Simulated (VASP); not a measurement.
Here is a VASP 6.6.1 calculation.

File INCAR:

```
SYSTEM = NbSi
ALGO = Normal
EDIFF = 1E-8
ENCUT = 500
GGA = PE
GGA_COMPAT = .False.
IBRION = 8
ISIF = 2
ISMEAR = -1
LASPH = .True.
LCHARG = .True.
LREAL = .False.
LWAVE = .False.
NBANDS = 16
NELM = 120
NSW = 1
PREC = Accurate
SIGMA = 0.05
```

The input KPOINTS:

```
k-points
0
Gamma
  8 8 8
  0 0 0
```

File POSCAR:

```
NbSi
1.0
    3.1564400000      0.0000000000      0.0000000000
    0.0000000000      3.1564400000      0.0000000000
    0.0000000000      0.0000000000      3.1564400000
Nb Si
1 1
Direct
    0.0000000000      0.0000000000      0.0000000000
    0.5000000000      0.5000000000      0.5000000000
```

Potentials or basis: VASP PAW PBE potentials, release 64 (Nb_sv, Si).

Command:

```sh
$ cat potpaw_PBE.64/Nb_sv/POTCAR potpaw_PBE.64/Si/POTCAR > POTCAR
$ mpirun -np 1 vasp_std > vasp.out
```

Task: Estimate the highest phonon frequency at Γ.

Result: 259 cm⁻¹.

Phonon frequencies in cm⁻¹ (negative: imaginary):
```tsv
q point	frequencies
(0.000, 0.000, 0.000)	0 0 0 259 259 259
```

Timing: the PBE phonon run behind this needed 2.7 min of wall time on one MPI rank of Intel Xeon (Emerald Rapids). The host was shared, so the time is rough.
